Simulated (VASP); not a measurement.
# WS (I4/mmm) in VASP: single point with r2SCANh

Aim: the single point of WS with r2SCANh.

All numbers are computed with VASP 6.6.1; they aren't measurements. Logs are shortened: lines on timing, memory, paths and dates and some standing lists are left out, and cuts for length are marked.

## Step 1: The cell of the first run

It takes space group I4/mmm (No. 139, tetragonal). Conventional cell: a = 4.313 Å, b = 4.313 Å, c = 4.949 Å, α = 90.00°, β = 90.00°, γ = 90.00°. W (site symmetry 4/mmm) has 6 S at 2.47 to 3.05 Å within 3.3 Å. Within 3.3 Å of S (site symmetry 4/mmm) lie 6 W at 2.47 to 3.05 Å.

## Step 2: Single point, r2SCANh

Input file POSCAR:

```
WS
1.0
   -2.1564652700      2.1564652700      2.4747265300
    2.1564652700     -2.1564652700      2.4747265300
    2.1564652700      2.1564652700     -2.4747265300
W S
1 1
Direct
    0.5000000000      0.5000000000      0.0000000000
    0.0000000000      0.0000000000      0.0000000000
```

Input file INCAR.step1:

```
SYSTEM = WS
ALGO = Normal
EDIFF = 1E-5
ENCUT = 520
GGA = PE
ISIF = 2
ISMEAR = -1
LASPH = .TRUE.
LCHARG = .FALSE.
LREAL = .FALSE.
LWAVE = .TRUE.
NBANDS = 17
NELM = 60
PREC = Accurate
SIGMA = 0.05
```

Input file INCAR.step2:

```
SYSTEM = WS
AEXX = 0.1
ALGO = Normal
EDIFF = 1E-6
ENCUT = 520
ISIF = 2
ISMEAR = -1
ISTART = 1
LASPH = .TRUE.
LCHARG = .FALSE.
LHFCALC = .TRUE.
LMIXTAU = .TRUE.
LREAL = .FALSE.
LWAVE = .FALSE.
METAGGA = R2SCAN
NBANDS = 17
NELM = 60
PREC = Accurate
PRECFOCK = Normal
SIGMA = 0.05
```

Input file KPOINTS:

```
k-points
0
G
  5 5 5
  0 0 0
```

Potentials or basis: VASP PAW PBE potentials, release 64 (W_sv, S).

Started as:

```
$ cat potpaw_PBE.64/W_sv/POTCAR potpaw_PBE.64/S/POTCAR > POTCAR
$ cp INCAR.step1 INCAR
$ mpirun -np 1 vasp_std > vasp.out
$ cp INCAR.step2 INCAR
$ mpirun -np 1 vasp_std > vasp.out
```

OUTCAR:

```text
SYSTEM = WS
   AEXX = 0.1
   EDIFF = 1E-6
   ENCUT = 520
   ISIF = 2
   ISMEAR = -1
   ISTART = 1
   LASPH = .TRUE.
   LHFCALC = .TRUE.
   LREAL = .FALSE.
   METAGGA = R2SCAN
   NELM = 60
   PREC = Accurate
   PRECFOCK = Normal

 ion  position               nearest neighbor table
   1  0.500  0.500  0.000-   2 2.47   2 2.47   2 3.05   2 3.05   2 3.05   2 3.05
   2  0.000  0.000  0.000-   1 2.47   1 2.47   1 3.05   1 3.05   1 3.05   1 3.05

  LATTYP: Found a body centered tetragonal cell.
 ALAT       =     4.3129305400
 C/A-ratio  =     1.1475846908

  Lattice vectors:

 A1 = (  -2.1564652700,   2.1564652700,   2.4747265300)
 A2 = (   2.1564652700,  -2.1564652700,   2.4747265300)
 A3 = (   2.1564652700,   2.1564652700,  -2.4747265300)

Analysis of symmetry for initial positions (statically):
=====================================================================
 Subroutine PRICEL returns:
 Original cell was already a primitive cell.

 Routine SETGRP: Setting up the symmetry group for a
 body centered tetragonal supercell.

 Subroutine GETGRP returns: Found 16 space group operations
 (whereof 16 operations were pure point group operations)
 out of a pool of 16 trial point group operations.

The static configuration has the point symmetry D_4h.

Analysis of symmetry for dynamics (positions and initial velocities):
=====================================================================
 Subroutine PRICEL returns:
 Original cell was already a primitive cell.

 Routine SETGRP: Setting up the symmetry group for a
 body centered tetragonal supercell.

 Subroutine GETGRP returns: Found 16 space group operations
 (whereof 16 operations were pure point group operations)
 out of a pool of 16 trial point group operations.

The dynamic configuration has the point symmetry D_4h.

 Subroutine INISYM returns: Found 16 space group operations
 (whereof 16 operations are pure point group operations),
 and found     1 'primitive' translations

----------------------------------------------------------------------------------------

                                     Primitive cell

  volume of cell :      46.0333

  direct lattice vectors                    reciprocal lattice vectors
    -2.156465270  2.156465270  2.474726530     0.000000000  0.231860910  0.202042526
     2.156465270 -2.156465270  2.474726530     0.231860910  0.000000000  0.202042526
     2.156465270  2.156465270 -2.474726530     0.231860910  0.231860910  0.000000000

  length of vectors
     3.927461816  3.927461816  3.927461816     0.307539695  0.307539695  0.327900844

  position of ions in fractional coordinates (direct lattice)
     0.500000000  0.500000000  0.000000000
     0.000000000  0.000000000  0.000000000

  ion indices of the primitive-cell ions
   primitive index   ion index
                 1           1
                 2           2

----------------------------------------------------------------------------------------

 KPOINTS: k-points

Automatic generation of k-mesh.
 Grid dimensions read from file:
 generate k-points for:    5    5    5

 Generating k-lattice:

  Cartesian coordinates                     Fractional coordinates (reciprocal lattice)
     0.000000000  0.046372182  0.040408505     0.200000000  0.000000000  0.000000000
     0.046372182  0.000000000  0.040408505     0.000000000  0.200000000  0.000000000
     0.046372182  0.046372182  0.000000000     0.000000000  0.000000000  0.200000000

  Length of vectors
     0.061507939  0.061507939  0.065580169

  Shift w.r.t. Gamma in fractional coordinates (k-lattice)
     0.000000000  0.000000000  0.000000000

 Subroutine IBZKPT returns following result:
 ===========================================

 Found     18 irreducible k-points:

 Following reciprocal coordinates:
            Coordinates               Weight
  0.000000  0.000000  0.000000      1.000000
  0.200000  0.000000 -0.000000      8.000000
  0.400000  0.000000  0.000000      8.000000
  0.200000  0.200000 -0.000000      8.000000
  0.400000  0.200000  0.000000     16.000000
 -0.400000  0.200000 -0.000000     16.000000
[... 10 lines left out ...]
 -0.400000  0.400000  0.400000      4.000000
 -0.400000 -0.400000  0.400000      2.000000
   k-points           NKPTS =     18   k-points in BZ     NKDIM =    125   number of bands    NBANDS=     17
   number of dos      NEDOS =    301   number of ions     NIONS =      2
   total plane-waves  NPLWV =  27000
   dimension x,y,z NGX =    30 NGY =   30 NGZ =   30
   dimension x,y,z NGXF=    60 NGYF=   60 NGZF=   60
   ions per type =               1   1
   NGX,Y,Z   is equivalent  to a cutoff of  12.70, 12.70, 12.70 a.u.
   NGXF,Y,Z  is equivalent  to a cutoff of  25.40, 25.40, 25.40 a.u.
 SYSTEM =  WS
   PREC   = accura    normal or accurate (medium, high low for compatibility)
   ISTART =      1    job   : 0-new  1-cont  2-samecut
   ICHARG =      0    charge: 1-file 2-atom 10-const
   ISPIN  =      1    spin polarized calculation?
   LNONCOLLINEAR =      F non collinear calculations
   LSORBIT =      F    spin-orbit coupling
   LASPH  =      T    aspherical Exc in radial PAW
   ENCUT  =  520.0 eV  38.22 Ry    6.18 a.u.   7.30  7.30  7.30*2*pi/ulx,y,z
   NELM   =     60;   NELMIN=  2; NELMDL=  0     # of ELM steps
   EDIFF  = 0.1E-05   stopping-criterion for ELM
   LREAL  =      F    real-space projection
   EDIFFG = 0.1E-04   stopping-criterion for IOM
   NSW    =      0    number of steps for IOM
   IBRION =     -1    ionic relax: 0-MD 1-quasi-New 2-CG
   NFREE  =      0    steps in history (QN), initial steepest desc. (CG)
   ISIF   =      2    stress and relaxation
   ISYM   =      3    0-nonsym 1-usesym 2-fastsym
   POTIM  = 0.5000    time-step for ionic-motion
   TEBEG  =    0.0;   TEEND  =   0.0 temperature during run
   PSTRESS=    0.0 pullay stress
   NELECT =      20.0000    total number of electrons
   NUPDOWN=      -1.0000    fix difference up-down
   EMIN   =  10.00;   EMAX   =-10.00  energy-range for DOS
   EFERMI =   0.00;   METHOD = LEGACY
   ISMEAR =    -1;   SIGMA  =   0.05  broadening in eV -4-tet -1-fermi 0-gaus
   EFERMI_NEDOS =   21; number of points for ismear=-14 and -15
   IALGO  =     38    algorithm
   IMIX   =      1    mixing-type and parameters
     AMIX     =   0.40;   BMIX     =  1.00
     AMIX_MAG =   1.60;   BMIX_MAG =  1.00
  volume/ion in A,a.u.               =      23.02       155.32
  Fermi-wavevector in a.u.,A,eV,Ry     =   1.239921  2.343111 20.917662  1.537405
  Thomas-Fermi vector in A             =   2.374384
   LORBIT       =      0    0 simple, 1 ext, 2 COOP (PROOUT), +10 PAW based schemes
   METAGGA = R2SCAN    functional components
   LHFCALC =     T    Hartree Fock is set to
   PRECFOCK=normal    Normal, Fast or Accurate (Low or Medium for compatibility)
   ENCUT4O =  -1.0   cutoff for four orbital integrals eV
   NKREDX  =     1    reduce k-point grid by
   NKREDY  =     1    reduce k-point grid by
   NKREDZ  =     1    reduce k-point grid by
   AEXX    =    0.1000 exact exchange contribution
   HFSCREEN=    0.0000 screening length (either q_TF or 0.3 A-1)
   HFSCREENC=   0.0000 screening length for correlation (either q_TF or 0.3 A-1)
   ENCUTFOCK=  -1.0 apply spherical cutoff to Coloumb kernel
   IVDW    =     0    specifies the selected vdW correction
   LEPSILON=     F    determine dielectric tensor
   LRPA    =     F    only Hartree local field effects (RPA)
 non-spin polarized calculation
  energy-cutoff  :      520.00
  volume of cell :       46.03
 maximum number of plane-waves:      1253
 NGX is ok and might be reduce to    30

 number of electron      19.9999998 magnetization

 Free energy of the ion-electron system (eV)
  ---------------------------------------------------
  ext. energy  EPLUGINS =         0.00000000
  ---------------------------------------------------
  free energy    TOTEN  =       -53.28857828 eV

  energy without entropy =      -53.28161968  energy(sigma->0) =      -53.28509898

 E-fermi :   6.1025     XC(G=0):  -9.9587

 val. band max:        5.9660186217   @ k =  -0.2000   0.4000   0.2000
 cond. band min:       6.2009958990   @ k =   0.2000   0.0000  -0.0000
 fundamental gap:      0.2349772772
 Fermi energy:         6.1024898353

 k-point     1 :       0.0000    0.0000    0.0000
  band No.  band energies     occupation
      1     -72.2403      2.00000
      2     -35.6533      2.00000
      3     -35.0360      2.00000
      4     -35.0360      2.00000
      5     -10.3164      2.00000
      6       1.9155      2.00000
[... 9 lines left out ...]
     16      16.6872      0.00000
     17      17.6413      0.00000

 k-point     2 :       0.2000    0.0000   -0.0000
  band No.  band energies     occupation
      1     -72.2400      2.00000
      2     -35.6593      2.00000
      3     -35.0419      2.00000
      4     -35.0405      2.00000
      5      -9.9827      2.00000
      6       0.2107      2.00000
[... 9 lines left out ...]
     16      14.4707      0.00000
     17      16.4860      0.00000

 k-point     3 :       0.4000    0.0000    0.0000
  band No.  band energies     occupation
      1     -72.2396      2.00000
      2     -35.6693      2.00000
      3     -35.0518      2.00000
      4     -35.0477      2.00000
      5      -9.3334      2.00000
      6      -1.7856      2.00000
[... 9 lines left out ...]
     16      13.3420      0.00000
     17      15.2692      0.00000

 k-point     4 :       0.2000    0.2000   -0.0000
  band No.  band energies     occupation
      1     -72.2397      2.00000
      2     -35.6676      2.00000
      3     -35.0496      2.00000
      4     -35.0460      2.00000
      5      -9.4598      2.00000
      6      -1.4350      2.00000
[... 9 lines left out ...]
     16      13.3533      0.00000
     17      15.9947      0.00000
[... 223 lines left out ...]
      1     -72.2398      2.00000
      2     -35.6660      2.00000
      3     -35.0451      2.00000
      4     -35.0451      2.00000
      5      -9.6323      2.00000
      6      -1.1635      2.00000
[... 9 lines left out ...]
     16      13.8547      0.00000
     17      14.5021      0.00000

 k-point    17 :      -0.4000    0.4000    0.4000
  band No.  band energies     occupation
      1     -72.2388      2.00000
      2     -35.6821      2.00000
      3     -35.0600      2.00000
      4     -35.0582      2.00000
      5      -9.4623      2.00000
      6       0.0895      2.00000
[... 9 lines left out ...]
     16      14.6736      0.00000
     17      15.3287      0.00000

 k-point    18 :      -0.4000   -0.4000    0.4000
  band No.  band energies     occupation
      1     -72.2388      2.00000
      2     -35.6831      2.00000
      3     -35.0586      2.00000
      4     -35.0586      2.00000
      5      -9.3528      2.00000
      6      -0.8360      2.00000
[... 9 lines left out ...]
     16      14.9639      0.00000
     17      15.4679      0.00000

------------------------ aborting loop because EDIFF is reached ----------------------------------------

  FORCE on cell =-STRESS in cart. coord.  units (eV):
  Direction    XX          YY          ZZ          XY          YZ          ZX
  --------------------------------------------------------------------------------------
  -------------------------------------------------------------------------------------
  Total       -5.8691733     -5.8691733     -9.2612839      0.0000000      0.0000000      0.0000000
  in kB     -204.2750710   -204.2750710   -322.3366142      0.0000000      0.0000000      0.0000000
  external PRESSURE =    -243.6289188 kB  Pullay stress =       0.0000000 kB

 VOLUME and BASIS-vectors are now :
 -----------------------------------------------------------------------------
  energy-cutoff  :      520.00
  volume of cell :       46.03
      direct lattice vectors                 reciprocal lattice vectors
    -2.156465270  2.156465270  2.474726530     0.000000000  0.231860910  0.202042526
     2.156465270 -2.156465270  2.474726530     0.231860910  0.000000000  0.202042526
     2.156465270  2.156465270 -2.474726530     0.231860910  0.231860910  0.000000000

 POSITION                                       TOTAL-FORCE (eV/Angst)
 -----------------------------------------------------------------------------------
      0.00000      0.00000      2.47473        -0.000000     -0.000000      0.000000
      0.00000      0.00000      0.00000         0.000000      0.000000      0.000000
 -----------------------------------------------------------------------------------
    total drift:                               -0.000026      0.000000     -0.000000

  FREE ENERGIE OF THE ION-ELECTRON SYSTEM (eV)
  ---------------------------------------------------
  free  energy   TOTEN  =       -53.2885782815 eV

  energy  without entropy=      -53.2816196792  energy(sigma->0) =      -53.28509898
```

Run time: 46 min. Hardware: 1 thread of AMD EPYC 9R45 (Zen 5), shared host; peak memory 0.16 GiB.

What came out:

* Free energy: -53.2886 eV
* Pressure: -24.4 GPa
* Band gap on the k mesh: zero (bands 10 and 11 overlap by 2.63 eV)

Stress tensor (GPa, compression positive):
```
-20.43   0.00   0.00
  0.00 -20.43   0.00
  0.00   0.00 -32.23
```

Caveat: the k points lie up to 0.39 Å⁻¹ apart, too coarse for converged energies and pressures of a metal; the PAW data sets were made with another functional, which shifts forces and pressure a little; spin-orbit coupling is left out, which moves the levels of the heavy elements.

The gap in the log of VASP goes by the Fermi energy; the results here count the filled bands.